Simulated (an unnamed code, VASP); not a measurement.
Te in VASP and in the unnamed code

```
Te
1.0
     4.35976    0.00000    0.00000
    -2.17988    3.77566    0.00000
     0.00000    0.00000    4.89642
Te
2
Cartesian
  2.1799 1.2586 0.7382
  0.0000 2.5171 4.1582
```

Alike in both runs: task relaxation of cell and atoms; functional PBE; dispersion D3(BJ); k mesh 6 × 6 × 4; occupations gaussian, width 0.1 eV; no spin polarisation.

|  | VASP | unnamed code |
| --- | --- | --- |
| version | VASP 6.6.1 | unnamed code |
| potentials or method | VASP PAW PBE potentials, release 64 (Te), cutoff 600 eV | scalar-relativistic, plane waves, PAW |
| valence electrons in the cell | 12 | 32 |

|  | VASP | unnamed code | unnamed code less VASP |
| --- | --- | --- | --- |
| gap on the k mesh at the Fermi level, each at its own relaxed structure (eV) | none | none | - |
| relaxed volume (Å³/atom) | 28.70 | 28.86 | +0.167 |
| relaxed cell length with the largest relative difference (Å) | 3.840 | 3.851 | +0.0111 |

A gap of «none» marks a metal or a gap that the smearing closes. VASP's potentials hold 12 valence electrons a cell and the unnamed code's 32, so a difference there can come from the potentials and not from the codes.

Spin-orbit coupling is off throughout. Noted on VASP's run: the volume moved by over 15 %.

Time and hardware:

- unnamed code: 37 s of wall time on 1 thread of an Intel Xeon at 2.5 GHz (Skylake/Cascade Lake), started by `dft run input.yaml --threads 1 --pin off --max-ram 2560MiB --backend cpu --events-out ev --progress --plain --runs-dir out`.

Each time is that of a single run on a host shared with other jobs, which can slow it. The unnamed code's time covers its whole relaxation, of 9 steps. The unnamed code was a development build.
